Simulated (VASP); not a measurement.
Write the native input for VASP 6.6.1 that does the following.

```
Task                   : single point
Functional             : PBEsol
Potentials or basis    : VASP PAW PBE potentials, release 64 (Fe, O)
Cutoff                 : 600 eV
k mesh                 : 14 × 14 × 14
Occupations            : fermi-dirac, width 0.1 eV
Spin                   : collinear spin, ferromagnetic start
Starting moments       : [3.5, 0.0] μB
Dipole correction      : no
Further INCAR settings : ALGO = Normal; EDIFF = 1e-06; NBANDS = 18
```

The structure of FeO lies in POSCAR:

```
FeO
1.0
    1.5188200000      0.8768900000      2.5195800000
   -1.5188200000      0.8768900000      2.5195800000
    0.0000000000     -1.7537800000      2.5195800000
Fe O
1 1
Direct
    0.0000000000      0.0000000000      0.0000000000
    0.5000000000      0.5000000000      0.5000000000
```

The input as run:

INCAR

```
SYSTEM = FeO
ALGO = Normal ; EDIFF = 1E-6
ENCUT = 600 ; GGA = PS
GGA_COMPAT = .FALSE. ; ISIF = 2
ISMEAR = -1 ; ISPIN = 2
LASPH = .TRUE. ; LCHARG = .FALSE.
LMAXMIX = 4 ; LORBIT = 11
LREAL = .FALSE. ; LWAVE = .FALSE.
MAGMOM = 3.5 0 ; NBANDS = 18
NELM = 200 ; PREC = Accurate
SIGMA = 0.1
```

KPOINTS

```
k-points
0
G
  14 14 14
  0 0 0
```

Potentials or basis: VASP PAW PBE potentials, release 64 (Fe, O).

The run is started by

```console
$ cat potpaw_PBE.64/Fe/POTCAR potpaw_PBE.64/O/POTCAR > POTCAR
$ mpirun -np 1 vasp_std > vasp.out
```

Results of the run:

```json
{"Pressure": "-9.2 GPa", "Band gap on the k mesh": "zero (filled and empty bands overlap)", "Net moment": "4.00 μB per cell", "Site moments": "Fe +3.61; O +0.30 μB", "Valence electrons inside the program's atomic spheres": "Fe 6.73; O 4.96"}
```

Caveat: the cell stands under tension; the PAW data sets were made with another functional, which shifts forces and pressure a little; a cell with one magnetic atom can't hold antiferromagnetic order, which such compounds often take; semilocal functionals often make such compounds metallic where correlation or magnetic order opens a gap, which also shifts bond lengths.

Wall time 4 min on 1 thread of Oxide Virtual Turin-like Processor, with other jobs on the host, peak memory 0.29 GiB.
